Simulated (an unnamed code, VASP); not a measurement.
# Two plane-wave programs on ZnS

File INCAR:

```
PREC = Accurate
ENCUT = 500
EDIFF = 1E-6
ISMEAR = 0
SIGMA = 0.1
LREAL = False
LASPH = True
NELM = 120
ALGO = Normal
ISIF = 2
LWAVE = False
LCHARG = False
GGA = PS
NBANDS = 46
GGA_COMPAT = False
```

File KPOINTS:

```
regular mesh
0
Gamma
  6 4 4
```

The input POSCAR:

```
ZnS
1.0
    3.7837336487      0.0000000000      0.0000000000
    0.0000000000      6.2033317451      0.0000000000
    0.0000000000      0.0000000000      6.5536189530
Zn S
4 4
Direct
    0.5000000000      0.0000000000      0.0000000000
    1.0000000000      0.5000000000      0.1666567000
    1.0000000000      0.0000000000      0.5000005000
    0.5000000000      0.5000000000      0.6666572000
    0.5000000000      0.6230000000      0.0000000000
    1.0000000000      0.1230000000      0.1666567000
    1.0000000000      0.6230000000      0.5000005000
    0.5000000000      0.1230000000      0.6666572000
```

Input for the unnamed code:

```yaml
crystal:
  lattice:
    - [3.7837336423, 0.0, 0.0]
    - [0.0, 6.2033317346, 0.0]
    - [0.0, 0.0, 6.5536189419]
  atoms:
    - { symbol: Zn, position: [0.5, 0.0, 0.0] }
    - { symbol: S, position: [0.5, 0.623, 0.0] }
    - { symbol: Zn, position: [1.0, 0.5, 0.1666567] }
    - { symbol: S, position: [1.0, 0.123, 0.1666567] }
    - { symbol: Zn, position: [1.0, 0.0, 0.5000005] }
    - { symbol: S, position: [1.0, 0.623, 0.5000005] }
    - { symbol: Zn, position: [0.5, 0.5, 0.6666572] }
    - { symbol: S, position: [0.5, 0.123, 0.6666572] }
basis:
  ecutwfc: 420
kpoints:
  mp_grid: { grid: [6, 4, 4] }
hamiltonian:
  xc: pbesol
  pseudopotentials: { kind: paw, paw: { folder: soft_1 } }
scf:
  occupations: { method: gaussian, width: 0.1 }
output:
  forces: true
  stress: true
  eigenvalues: true
```

Alike in both runs: task single point; functional PBEsol; k mesh 6 × 4 × 4; occupations gaussian, width 0.1 eV; no spin polarisation.

```csv
,VASP,unnamed code
version,VASP 6.6.1,unnamed code
potentials or method,"VASP PAW PBE potentials, release 64 (Zn, S)","scalar-relativistic, plane waves, PAW"
plane-wave cutoff (eV),500,420
valence electrons in the cell,72,72
```

```tsv
	VASP	unnamed code	unnamed code less VASP
gap on the k mesh at the Fermi level (eV)	2.17	2.16	-0.011
least direct gap on the mesh (eV)	2.17	2.16	-0.011
pressure (GPa)	0.2	0.0	-0.18
rms of the force components (eV/Å)	0.056	0.055	-0.0005
```

VASP's potentials were made for PBE, not for PBEsol, and the unnamed code warns of the same on its side. The unnamed code's warnings: structure snapped to symmetry.

How long it took:

|  | unnamed code | VASP |
| --- | --- | --- |
| wall time | 9.6 s | not given |
| run on | 2 threads | 1 core |
| processor | AMD EPYC 7R13 (Zen 3) | virtual AMD Turin |
| launch command | `dft run input.yaml --threads 2 --pin off --max-ram 32768MiB --backend cpu --events-out ev --progress --plain --runs-dir out` | `mpirun -np 1 vasp_std > vasp.out` |

Each run was timed once on a host shared with other jobs, which can slow it. A time includes anything else that the run computed. The unnamed code was a development build. These times show the scale of the cost.
